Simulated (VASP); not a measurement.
# PbSe (P4/nmm) in VASP: further runs, part 2 of 2

VASP 6.6.1. The steps go on from the part before.

## (3) Single point, PBEsol (26.92 Å³/atom)

This run uses another cell than the first one, of 26.92 Å³/atom.

The input, INCAR:

```
SYSTEM = PbSe
PREC = Accurate
ENCUT = 520
EDIFF = 1E-6
ISMEAR = 0
SIGMA = 0.05
LREAL = .FALSE.
LASPH = .TRUE.
NELM = 80
ALGO = Normal
ISIF = 2
LWAVE = .FALSE.
LCHARG = .FALSE.
GGA = PS
NBANDS = 28
```

The input, KPOINTS:

```
regular mesh
0
G
  6 6 8
  0 0 0
```

The input, POSCAR:

```
PbSe
1.0
    5.2263934478      0.0000000000      0.0000000000
    0.0000000000      5.2263934478      0.0000000000
    0.0000000000      0.0000000000      3.9417821789
Pb Se
2 2
Direct
    0.5000000000      0.0000000000      0.3556043486
    0.0000000000      0.5000000000      0.6443956514
    0.0000000000      0.0000000000      0.0000000000
    0.5000000000      0.5000000000      0.0000000000
```

Potentials or basis: VASP PAW PBE potentials, release 64 (Pb_d, Se).

The run is started by

```sh
cat potpaw_PBE.64/Pb_d/POTCAR potpaw_PBE.64/Se/POTCAR > POTCAR
mpirun -np 1 vasp_std > vasp.out
```

OUTCAR:

```text
SYSTEM = PbSe
   PREC = Accurate
   ENCUT = 520
   EDIFF = 1E-6
   ISMEAR = 0
   LREAL = .FALSE.
   LASPH = .TRUE.
   NELM = 80
   ISIF = 2
   GGA = PS

 ion  position               nearest neighbor table
   1  0.500  0.000  0.356-   3 2.97   4 2.97   4 2.97   3 2.97   2 3.87   2 3.87   2 3.87   2 3.87

   2  0.000  0.500  0.644-   3 2.97   4 2.97   3 2.97   4 2.97   1 3.87   1 3.87   1 3.87   1 3.87

   3  0.000  0.000  0.000-   1 2.97   2 2.97   2 2.97   1 2.97
   4  0.500  0.500  0.000-   1 2.97   2 2.97   1 2.97   2 2.97

  LATTYP: Found a simple tetragonal cell.
 ALAT       =     5.2263934478
 C/A-ratio  =     0.7542069341

  Lattice vectors:

 A1 = (   5.2263934478,   0.0000000000,   0.0000000000)
 A2 = (   0.0000000000,   5.2263934478,   0.0000000000)
 A3 = (   0.0000000000,   0.0000000000,   3.9417821789)

Analysis of symmetry for initial positions (statically):
=====================================================================
 Subroutine PRICEL returns:
 Original cell was already a primitive cell.

 Routine SETGRP: Setting up the symmetry group for a
 simple tetragonal supercell.

[... 173 lines left out ...]
 E-fermi :   5.2532     XC(G=0): -10.0816

 val. band max:        5.2003433202   @ k =   0.5000   0.5000   0.5000
 cond. band min:       5.3033720645   @ k =   0.1667   0.1667   0.3750
 fundamental gap:      0.1030287443
 Fermi energy:         5.2531885357

 k-point     1 :       0.0000    0.0000    0.0000
  band No.  band energies     occupation
      1     -11.4626      2.00000
      2     -11.4113      2.00000
      3     -11.4047      2.00000
      4     -11.3989      2.00000
      5     -11.3524      2.00000
      6     -11.3524      2.00000
[... 733 lines left out ...]
     27      13.8506      0.00000
     28      13.8507      0.00000

 [... further k-points ...]

------------------------ aborting loop because EDIFF is reached ----------------------------------------

  FORCE on cell =-STRESS in cart. coord.  units (eV):
  Direction    XX          YY          ZZ          XY          YZ          ZX
  --------------------------------------------------------------------------------------
  -------------------------------------------------------------------------------------
  Total        0.4266486      0.4266486      0.4041615      0.0000000      0.0000000      0.0000000
  in kB        6.3486899      6.3486899      6.0140730      0.0000000      0.0000000      0.0000000
  external PRESSURE =       6.2371509 kB  Pullay stress =       0.0000000 kB

 VOLUME and BASIS-vectors are now :
 -----------------------------------------------------------------------------
  energy-cutoff  :      520.00
  volume of cell :      107.67
      direct lattice vectors                 reciprocal lattice vectors
     5.226393448  0.000000000  0.000000000     0.191336533  0.000000000  0.000000000
     0.000000000  5.226393448  0.000000000     0.000000000  0.191336533  0.000000000
     0.000000000  0.000000000  3.941782179     0.000000000  0.000000000  0.253692354

 POSITION                                       TOTAL-FORCE (eV/Angst)
 -----------------------------------------------------------------------------------
      2.61320      0.00000      1.40171        -0.000000      0.000000      0.010181
      0.00000      2.61320      2.54007        -0.000000     -0.000000     -0.010181
      0.00000      0.00000      0.00000        -0.000000      0.000000     -0.000000
      2.61320      2.61320      0.00000         0.000000     -0.000000     -0.000000
 -----------------------------------------------------------------------------------
    total drift:                               -0.000000      0.000000      0.000000

  FREE ENERGIE OF THE ION-ELECTRON SYSTEM (eV)
  ---------------------------------------------------
  free  energy   TOTEN  =       -17.1595759071 eV

  energy  without entropy=      -17.1589502124  energy(sigma->0) =      -17.15926306
```

OSZICAR:

```text
N       E                     dE             d eps       ncg     rms          rms(c)
DAV:   1     0.402514483374E+03    0.40251E+03   -0.18847E+04  2800   0.154E+03
DAV:   2     0.251179017245E+02   -0.37740E+03   -0.36691E+03  2812   0.402E+02
DAV:   3    -0.159665903168E+02   -0.41084E+02   -0.39702E+02  3644   0.148E+02
DAV:   4    -0.177832859285E+02   -0.18167E+01   -0.18112E+01  3252   0.313E+01
DAV:   5    -0.178471261010E+02   -0.63840E-01   -0.63834E-01  3656   0.643E+00    0.402E+00
DAV:   6    -0.171787531215E+02    0.66837E+00   -0.14533E+00  3884   0.844E+00    0.218E+00
DAV:   7    -0.171638441282E+02    0.14909E-01   -0.34219E-01  3372   0.248E+00    0.125E+00
DAV:   8    -0.171647129250E+02   -0.86880E-03   -0.65092E-02  3824   0.206E+00    0.322E-01
DAV:   9    -0.171594540662E+02    0.52589E-02   -0.23553E-02  3828   0.116E+00    0.641E-02
DAV:  10    -0.171595643404E+02   -0.11027E-03   -0.15351E-03  3052   0.208E-01    0.329E-02
DAV:  11    -0.171595764385E+02   -0.12098E-04   -0.93195E-05  4084   0.670E-02    0.136E-02
DAV:  12    -0.171595759071E+02    0.53133E-06   -0.58443E-06  2696   0.176E-02
   1 F= -.17159576E+02 E0= -.17159263E+02  d E =-.625695E-03
```

stdout:

```text
POSCAR found type information on POSCAR PbSe
 POSCAR found :  2 types and       4 ions
 scaLAPACK will be used
 -----------------------------------------------------------------------------
|                                                                             |
|                                                                             |
|     You enforced a specific xc type in the INCAR file but a different       |
|     I HOPE YOU KNOW WHAT YOU ARE DOING!                                     |
|                                                                             |
 -----------------------------------------------------------------------------

 LDA part: xc-table for (Slater+PW92), standard interpolation
 POSCAR, INCAR and KPOINTS ok, starting setup
 FFT: planning ... GRIDC
 FFT: planning ... GRID_SOFT
 FFT: planning ... GRID
 WAVECAR not read
 entering main loop
```

It took 81 s on 1 thread of Intel Xeon Platinum 8488C (Sapphire Rapids), shared host; peak memory 0.28 GiB.

What came out:

```
Free energy            : -17.1596 eV
Pressure               : 0.6 GPa
Largest force          : 0.010 eV/Å
Band gap on the k mesh : 0.10 eV (least direct gap 0.54 eV)
```

Forces on the atoms (eV/Å):
```
Pb   0.000  0.000  0.010
Pb   0.000  0.000 -0.010
Se   0.000  0.000  0.000
Se   0.000  0.000  0.000
```

Caveat: the PAW data sets were made with another functional, which shifts forces and pressure a little; spin-orbit coupling is left out, which moves the levels of the heavy elements. A k mesh can miss the band edges.

## (4) Single point, PBEsol (28.02 Å³/atom)

This run uses another cell than the first one, of 28.02 Å³/atom.

The input, INCAR:

```
SYSTEM = PbSe
PREC = Accurate ; ENCUT = 520
EDIFF = 1E-6 ; ISMEAR = 0
SIGMA = 0.05 ; LREAL = .False.
LASPH = .True. ; NELM = 100
ALGO = Normal ; ISIF = 2
LWAVE = .False. ; LCHARG = .False.
GGA = PS ; NBANDS = 28
```

The input, KPOINTS:

```
Automatic mesh
0
Gamma
  6 6 8
  0 0 0
```

The input, POSCAR:

```
PbSe
1.0
    5.2653585965      0.0000000000      0.0000000000
    0.0000000000      5.2653585965      0.0000000000
    0.0000000000      0.0000000000      4.0421740626
Pb Se
2 2
Direct
    0.5000000000      0.0000000000      0.3385826611
    0.0000000000      0.5000000000      0.6614173389
    0.0000000000      0.0000000000      0.0000000000
    0.5000000000      0.5000000000      0.0000000000
```

The run is started by

```sh
cat potpaw_PBE.64/Pb_d/POTCAR potpaw_PBE.64/Se/POTCAR > POTCAR
mpirun -np 1 vasp_std > vasp.out
```

Wall time 90 s (1 thread of Intel Xeon Platinum 8488C (Sapphire Rapids), shared host); peak memory 0.29 GiB.

Results (log left out):

```yaml
Free_energy: -17.1602 eV
Pressure: -0.5 GPa
Largest_force: 0.008 eV/Å
Band_gap_on_the_k_mesh: 0.21 eV (least direct gap 0.65 eV)
```

Forces in eV/Å, atoms in the order of the input:
```
Pb   0.000  0.000  0.008
Pb   0.000  0.000 -0.008
Se   0.000  0.000  0.000
Se   0.000  0.000  0.000
```

Levels at points of the mesh, in eV from the valence-band top:
| k point | band 18 | band 19 | band 20 | band 21 | band 22 | band 23 |
| --- | --- | --- | --- | --- | --- | --- |
| (0.00, 0.00, 0.00) | -1.44 | -1.19 | -0.21 | 2.26 | 4.48 | 4.63 |
| (0.50, 0.00, 0.00) | -1.24 | -0.38 | -0.38 | 1.90 | 1.90 | 4.73 |
| (0.50, 0.50, 0.00) | -0.51 | -0.14 | -0.14 | 0.64 | 0.64 | 3.39 |
| (0.00, 0.00, 0.50) | -1.44 | -1.16 | -1.16 | 0.62 | 0.83 | 0.83 |
| (0.50, 0.00, 0.50) | -2.27 | -1.47 | -1.47 | 2.02 | 2.02 | 2.78 |
| (0.50, 0.50, 0.50) | -3.60 | 0.00 | 0.00 | 4.22 | 4.22 | 4.27 |

Caveat: the PAW data sets were made with another functional, which shifts forces and pressure a little; spin-orbit coupling is left out, which moves the levels of the heavy elements. A k mesh can miss the band edges.

## (5) Overview

```tsv
cell	gap on the mesh (eV)	pressure (GPa)	largest force (eV/Å)
a = 5.209, b = 5.209, c = 3.887 Å, 4 atoms, atomic positions A	0.03	1.3	0.01
a = 5.226, b = 5.226, c = 3.942 Å, 4 atoms, atomic positions B	0.10	0.6	0.01
a = 5.265, b = 5.265, c = 4.042 Å, 4 atoms, atomic positions C	0.21	-0.5	0.01
```

Alike in all rows: task single point; level PBEsol; potentials or basis VASP PAW PBE potentials, release 64 (Pb_d, Se); no spin polarisation; k mesh 6 × 6 × 8; cutoff (eV) 520; smearing gaussian 0.05 eV.

Caveats: the PAW data sets were made with another functional, which shifts forces and pressure a little; spin-orbit coupling is left out, which moves the levels of the heavy elements.

Total energies depend on the potentials used, so only differences within one code and one set of settings carry meaning.
